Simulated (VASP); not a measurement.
# TaN (P-6m2) in VASP: further runs

Runs on TaN. Level: r2SCAN+U. Tasks: single point.

Program: VASP 6.6.1. These are calculated values, not measurements. Logs are shortened: lines on timing, memory, paths and dates and some standing lists are left out, and cuts for length are marked.

## 1. The cell of the first run

Symmetry: P-6m2, No. 187, hexagonal system. The conventional cell has a = 2.938 Å, b = 2.938 Å, c = 2.883 Å, α = 90.00°, β = 90.00°, γ = 120.00°. Ta (site symmetry -6m2) has 6 N at 2.23 Å and 8 Ta at 2.88 to 2.94 Å within 3.0 Å. Within 3.0 Å of N (site symmetry -6m2) lie 6 Ta at 2.23 Å and 8 N at 2.88 to 2.94 Å.

## 2. Single point, r2SCAN+U, collinear spin, zero start

POSCAR reads:

```
TaN
1.0
    2.9380011100      0.0000000000      0.0000000000
   -1.4690005500      2.5443836000      0.0000000000
    0.0000000000      0.0000000000      2.8830022100
Ta N
1 1
Direct
    0.3333333333      0.6666666667      0.5000000000
    0.0000000000      0.0000000000      0.0000000000
```

INCAR.step1 reads:

```
  PREC = Accurate
  ENCUT = 660
  ISMEAR = 0
  SIGMA = 0.05
  LREAL = F
  LASPH = T
  NELM = 200
  ISPIN = 2
  MAGMOM = 0 0
  LMAXMIX = 4
  LDAU = T
  LDAUTYPE = 2
  LDAUL = 2 -1
  LDAUU = 2 0
  LDAUJ = 0 0
  NBANDS = 19
  GGA = PE
  ALGO = Normal
  EDIFF = 1E-5
  LWAVE = T
  LCHARG = F
  GGA_COMPAT = F
```

INCAR.step2 reads:

```
  PREC = Accurate
  ENCUT = 660
  EDIFF = 1E-6
  ISMEAR = 0
  SIGMA = 0.05
  LREAL = F
  LASPH = T
  NELM = 200
  ALGO = Normal
  ISIF = 2
  LWAVE = F
  LCHARG = F
  ISPIN = 2
  MAGMOM = 0 0
  LORBIT = 11
  LMAXMIX = 4
  LDAU = T
  LDAUTYPE = 2
  LDAUL = 2 -1
  LDAUU = 2 0
  LDAUJ = 0 0
  LDAUPRINT = 1
  METAGGA = R2SCAN
  LMIXTAU = T
  NBANDS = 19
  ISTART = 1
  GGA_COMPAT = F
```

KPOINTS reads:

```
Automatic mesh
0
Gamma
  7 7 7
```

Potentials or basis: VASP PAW PBE potentials, release 64 (Ta_pv, N).

Started as:

```console
$ cat potpaw_PBE.64/Ta_pv/POTCAR potpaw_PBE.64/N/POTCAR > POTCAR
$ cp INCAR.step1 INCAR
$ mpirun -np 1 vasp_std > vasp.out
$ cp INCAR.step2 INCAR
$ mpirun -np 1 vasp_std > vasp.out
```

OUTCAR:

```text
PREC = Accurate
   ENCUT = 660
   EDIFF = 1E-6
   ISMEAR = 0
   LREAL = F
   LASPH = T
   NELM = 200
   ISIF = 2
   ISPIN = 2
   LORBIT = 11
   METAGGA = R2SCAN
   ISTART = 1

 ion  position               nearest neighbor table
   1  0.333  0.667  0.500-   2 2.23   2 2.23   2 2.23   2 2.23   2 2.23   2 2.23
   2  0.000  0.000  0.000-   1 2.23   1 2.23   1 2.23   1 2.23   1 2.23   1 2.23

  LATTYP: Found a hexagonal cell.
 ALAT       =     2.9380011100
 C/A-ratio  =     0.9812801636

  Lattice vectors:

 A1 = (   2.9380011100,   0.0000000000,   0.0000000000)
 A2 = (  -1.4690005500,   2.5443836000,   0.0000000000)
 A3 = (   0.0000000000,   0.0000000000,   2.8830022100)

Analysis of symmetry for initial positions (statically):
=====================================================================
 Subroutine PRICEL returns:
 Original cell was already a primitive cell.

 Routine SETGRP: Setting up the symmetry group for a
 hexagonal supercell.

 Subroutine GETGRP returns: Found 12 space group operations
 (whereof 12 operations were pure point group operations)
 out of a pool of 24 trial point group operations.

The static configuration has the point symmetry D_3h.

Analysis of symmetry for dynamics (positions and initial velocities):
=====================================================================
 Subroutine PRICEL returns:
 Original cell was already a primitive cell.

 Routine SETGRP: Setting up the symmetry group for a
 hexagonal supercell.

 Subroutine GETGRP returns: Found 12 space group operations
 (whereof 12 operations were pure point group operations)
 out of a pool of 24 trial point group operations.

The dynamic configuration has the point symmetry D_3h.

Analysis of structural, dynamic, and magnetic symmetry:
=====================================================================
 Subroutine PRICEL returns:
 Original cell was already a primitive cell.

 Routine SETGRP: Setting up the symmetry group for a
 hexagonal supercell.

 Subroutine GETGRP returns: Found 12 space group operations
 (whereof 12 operations were pure point group operations)
 out of a pool of 24 trial point group operations.

The overall configuration has the point symmetry D_3h.

 Subroutine INISYM returns: Found 12 space group operations
 (whereof 12 operations are pure point group operations),
 and found     1 'primitive' translations

----------------------------------------------------------------------------------------

                                     Primitive cell

  volume of cell :      21.5516

  direct lattice vectors                    reciprocal lattice vectors
     2.938001110  0.000000000  0.000000000     0.340367468  0.196511249  0.000000000
    -1.469000550  2.544383600  0.000000000     0.000000000  0.393022499  0.000000000
     0.000000000  0.000000000  2.883002210     0.000000000  0.000000000  0.346860643

  length of vectors
     2.938001110  2.938001110  2.883002210     0.393022499  0.393022499  0.346860643

  position of ions in fractional coordinates (direct lattice)
     0.333333333  0.666666667  0.500000000
     0.000000000  0.000000000  0.000000000

  ion indices of the primitive-cell ions
   primitive index   ion index
                 1           1
                 2           2

----------------------------------------------------------------------------------------

 KPOINTS: Automatic mesh
[... 67 lines left out ...]
   NELM   =    200;   NELMIN=  2; NELMDL=  0     # of ELM steps
   EDIFF  = 0.1E-05   stopping-criterion for ELM
   LREAL  =      F    real-space projection
   EDIFFG = 0.1E-04   stopping-criterion for IOM
   NSW    =      0    number of steps for IOM
   IBRION =     -1    ionic relax: 0-MD 1-quasi-New 2-CG
   NFREE  =      0    steps in history (QN), initial steepest desc. (CG)
   ISIF   =      2    stress and relaxation
   ISYM   =      2    0-nonsym 1-usesym 2-fastsym
   POTIM  = 0.5000    time-step for ionic-motion
   TEBEG  =    0.0;   TEEND  =   0.0 temperature during run
   PSTRESS=    0.0 pullay stress
   NELECT =      16.0000    total number of electrons
   NUPDOWN=      -1.0000    fix difference up-down
   EMIN   =  10.00;   EMAX   =-10.00  energy-range for DOS
   EFERMI =   0.00;   METHOD = LEGACY
   ISMEAR =     0;   SIGMA  =   0.05  broadening in eV -4-tet -1-fermi 0-gaus
   EFERMI_NEDOS =   21; number of points for ismear=-14 and -15
   IALGO  =     38    algorithm
   IMIX   =      4    mixing-type and parameters
     AMIX     =   0.40;   BMIX     =  1.00
     AMIX_MAG =   1.60;   BMIX_MAG =  1.00
  volume/ion in A,a.u.               =      10.78        72.72
  Fermi-wavevector in a.u.,A,eV,Ry     =   1.482364  2.801263 29.897501  2.197404
  Thomas-Fermi vector in A             =   2.596160
   LORBIT       =     11    0 simple, 1 ext, 2 COOP (PROOUT), +10 PAW based schemes
 LDA+U is selected, type is set to LDAUTYPE =  2
   angular momentum for each species LDAUL =     2   -1
   U (eV)           for each species LDAUU =   2.0  0.0
   J (eV)           for each species LDAUJ =   0.0  0.0
   METAGGA = R2SCAN    functional components
   LHFCALC =     F    Hartree Fock is set to
   AEXX    =    0.0000 exact exchange contribution
   IVDW    =     0    specifies the selected vdW correction
   LEPSILON=     F    determine dielectric tensor
   LRPA    =     F    only Hartree local field effects (RPA)
 spin polarized calculation
 Gauss-broadening in eV      SIGMA  =   0.05
  energy-cutoff  :      660.00
  volume of cell :       21.55
 maximum number of plane-waves:       840
 NGX is ok and might be reduce to    28

 number of electron      15.9999999 magnetization      -0.0000000

atom =   1  type =  1  l = 2

 onsite density matrix

spin component  1

  0.2646 -0.0000 -0.0000 -0.0000 -0.0000
 -0.0000  0.1816 -0.0000  0.0000  0.0000
 -0.0000 -0.0000  0.3099 -0.0000  0.0000
 -0.0000  0.0000 -0.0000  0.1816  0.0000
 -0.0000  0.0000  0.0000  0.0000  0.2646

spin component  2

  0.2646 -0.0000 -0.0000 -0.0000 -0.0000
 -0.0000  0.1816 -0.0000  0.0000  0.0000
 -0.0000 -0.0000  0.3099 -0.0000  0.0000
 -0.0000  0.0000 -0.0000  0.1816  0.0000
 -0.0000  0.0000  0.0000  0.0000  0.2646

 occupancies and eigenvectors

  o =  0.1816  v = -0.0000  0.5330 -0.0000 -0.8461 -0.0000  0.0000  0.0000  0.0000  0.0000  0.0000      0.0000  0.0000  0.0000  0.0000  0.0000  0.0000  0.0000  0.0000  0.0000  0.0000
  o =  0.1816  v =  0.0000  0.8461 -0.0000  0.5330 -0.0000  0.0000  0.0000  0.0000  0.0000  0.0000      0.0000  0.0000  0.0000  0.0000  0.0000  0.0000  0.0000  0.0000  0.0000  0.0000
  o =  0.1816  v =  0.0000  0.0000  0.0000  0.0000  0.0000 -0.0000  0.5330 -0.0000 -0.8461 -0.0000      0.0000  0.0000  0.0000  0.0000  0.0000  0.0000  0.0000  0.0000  0.0000  0.0000
  o =  0.1816  v =  0.0000  0.0000  0.0000  0.0000  0.0000  0.0000  0.8461 -0.0000  0.5330  0.0000      0.0000  0.0000  0.0000  0.0000  0.0000  0.0000  0.0000  0.0000  0.0000  0.0000
  o =  0.2646  v =  0.6594  0.0000  0.0000 -0.0000  0.7518  0.0000  0.0000  0.0000  0.0000  0.0000      0.0000  0.0000  0.0000  0.0000  0.0000  0.0000  0.0000  0.0000  0.0000  0.0000
  o =  0.2646  v =  0.7518 -0.0000  0.0000 -0.0000 -0.6594  0.0000  0.0000  0.0000  0.0000  0.0000      0.0000  0.0000  0.0000  0.0000  0.0000  0.0000  0.0000  0.0000  0.0000  0.0000
  o =  0.2646  v =  0.0000  0.0000  0.0000  0.0000  0.0000  0.6594 -0.0000  0.0000 -0.0000  0.7518      0.0000  0.0000  0.0000  0.0000  0.0000  0.0000  0.0000  0.0000  0.0000  0.0000
  o =  0.2646  v =  0.0000  0.0000  0.0000  0.0000  0.0000  0.7518  0.0000  0.0000  0.0000 -0.6594      0.0000  0.0000  0.0000  0.0000  0.0000  0.0000  0.0000  0.0000  0.0000  0.0000
  o =  0.3099  v =  0.0000  0.0000  0.0000  0.0000  0.0000  0.0000 -0.0000 -1.0000  0.0000 -0.0000      0.0000  0.0000  0.0000  0.0000  0.0000  0.0000  0.0000  0.0000  0.0000  0.0000
  o =  0.3099  v =  0.0000 -0.0000 -1.0000  0.0000 -0.0000  0.0000  0.0000  0.0000  0.0000  0.0000      0.0000  0.0000  0.0000  0.0000  0.0000  0.0000  0.0000  0.0000  0.0000  0.0000

 number of electron      15.9999999 magnetization       0.0000000

 Free energy of the ion-electron system (eV)
  ---------------------------------------------------
  ext. energy  EPLUGINS =         0.00000000
  ---------------------------------------------------
  free energy    TOTEN  =       -58.57211743 eV

  energy without entropy =      -58.57185931  energy(sigma->0) =      -58.57198837

 E-fermi :   8.5481     XC(G=0): -14.3549

 val. band max:        8.5025982958   @ k =   0.0000   0.0000   0.4286
 cond. band min:       8.5781905903   @ k =   0.0000   0.0000   0.2857
 fundamental gap:      0.0755922945
 Fermi energy:         8.5481417332

 spin component 1

 k-point     1 :       0.0000    0.0000    0.0000
  band No.  band energies     occupation
      1     -28.0888      1.00000
      2     -27.8267      1.00000
      3     -27.8267      1.00000
      4     -10.4955      1.00000
      5       3.5976      1.00000
      6       3.5976      1.00000
[... 1049 lines left out ...]
     18      27.3138      0.00000
     19      32.6260      0.00000

 [... further k-points ...]

------------------------ aborting loop because EDIFF is reached ----------------------------------------

  FORCE on cell =-STRESS in cart. coord.  units (eV):
  Direction    XX          YY          ZZ          XY          YZ          ZX
  --------------------------------------------------------------------------------------
  -------------------------------------------------------------------------------------
  Total        1.0034827      1.0034827      1.1703278      0.0000000      0.0000000      0.0000000
  in kB       74.6003675     74.6003677     87.0038697      0.0000001      0.0000000      0.0000000
  external PRESSURE =      78.7348683 kB  Pullay stress =       0.0000000 kB

 VOLUME and BASIS-vectors are now :
 -----------------------------------------------------------------------------
  energy-cutoff  :      660.00
  volume of cell :       21.55
      direct lattice vectors                 reciprocal lattice vectors
     2.938001110  0.000000000  0.000000000     0.340367468  0.196511249  0.000000000
    -1.469000550  2.544383600  0.000000000     0.000000000  0.393022499  0.000000000
     0.000000000  0.000000000  2.883002210     0.000000000  0.000000000  0.346860643

 POSITION                                       TOTAL-FORCE (eV/Angst)
 -----------------------------------------------------------------------------------
      0.00000      1.69626      1.44150         0.000000      0.000000      0.000000
      0.00000      0.00000      0.00000        -0.000000      0.000000      0.000000
 -----------------------------------------------------------------------------------
    total drift:                               -0.000000      0.000000     -0.000000

  FREE ENERGIE OF THE ION-ELECTRON SYSTEM (eV)
  ---------------------------------------------------
  free  energy   TOTEN  =       -58.5721174320 eV

  energy  without entropy=      -58.5718593147  energy(sigma->0) =      -58.57198837

 total charge

# of ion       s       p       d       tot
------------------------------------------
    1        0.319   6.275   2.354   8.948
    2        1.237   2.540   0.000   3.778
--------------------------------------------------
tot          1.556   8.815   2.354  12.725

 magnetization (x)

# of ion       s       p       d       tot
------------------------------------------
    1       -0.000   0.000  -0.000  -0.000
    2       -0.000  -0.000   0.000  -0.000
--------------------------------------------------
tot         -0.000  -0.000  -0.000  -0.000
```

It took 2.1 min on 1 thread of Intel Xeon 8481C, shared host; peak memory 0.19 GiB.

Results:

```yaml
Free_energy: -58.5721 eV
Pressure: 7.9 GPa
Band_gap_on_the_k_mesh: zero (filled and empty bands overlap)
Net_moment: 0.00 μB per cell
Valence_electrons_inside_the_program's_atomic_spheres: Ta 8.95; N 3.78
```

Eigenvalues of the final occupation matrices:
| site | spin | trace | eigenvalues |
| --- | --- | --- | --- |
| site 1 d | 1 | 1.20 | 0.18 0.18 0.26 0.26 0.31 |
| site 1 d | 2 | 1.20 | 0.18 0.18 0.26 0.26 0.31 |

Caveat: the cell stands under pressure; the PAW data sets were made with another functional, which shifts forces and pressure a little; spin-orbit coupling is left out, which moves the levels of the heavy elements.

(Part 1 of 2 ends here.)

The gap in the log of VASP goes by the Fermi energy; the results here count the filled bands.